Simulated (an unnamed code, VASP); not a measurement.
## One calculation of MoS, two programs

```xyz
4
Lattice="3.4399 0.0000 0.0000 -1.7200 2.9791 0.0000 0.0000 0.0000 5.3319" Properties=species:S:1:pos:R:3 pbc="T T T"
Mo    0.0000    0.0000    0.0000
Mo    0.0000    0.0000    2.6660
S     0.0000    1.9861    1.3330
S     1.7200    0.9930    3.9989
```

Alike in both runs: task relaxation of cell and atoms; functional PBE; k mesh 6 × 6 × 4; occupations gaussian, width 0.1 eV; collinear spin; Hubbard terms Mo d U = 4.38 eV.

|  | VASP | unnamed code |
| --- | --- | --- |
| version | VASP 6.6.1 | unnamed code |
| potentials or method | VASP PAW PBE potentials, release 64 (Mo_sv, S), cutoff 600 eV | scalar-relativistic, plane waves, PAW |
| valence electrons in the cell | 40 | 40 |

```tsv
	VASP	unnamed code	unnamed code less VASP
gap on the k mesh at the Fermi level, each at its own relaxed structure (eV)	none	none	-
net moment per atom (μB)	1.58	2.00	+0.416
size of the moment on the site where the two differ most (μB)	2.95	3.24	+0.293
relaxed volume (Å³/atom)	18.48	20.99	+2.517
relaxed cell length with the largest relative difference (Å)	3.664	3.824	+0.1600
```

The net moments are unlike, so the other rows may belong to different states. Site moments also hang on the region over which each program counts them. The programs project onto different local orbitals, so the same U acts differently, and such runs can settle in different states. A gap of «none» marks a metal or a gap that the smearing closes. The unnamed code's warnings: filled band counts differ across k points.

Noted on VASP's run: the volume moved by over 15 %.

How long it took:

|  | VASP | unnamed code |
| --- | --- | --- |
| wall time | not given | 68 s |
| run on | 1 core | 1 thread |
| processor | Intel Xeon 8259CL | Intel Xeon Platinum 8259CL (Skylake/Cascade Lake) |
| launch command | `mpirun -np 1 vasp_std > vasp.out` | `dft run input.yaml --threads 1 --pin off --max-ram 2560MiB --backend cpu --events-out ev --progress --plain --runs-dir out` |

Each time is that of a single run on a shared host, so it is rough. The unnamed code's time covers its whole relaxation, of 11 steps. The unnamed code was a development build.
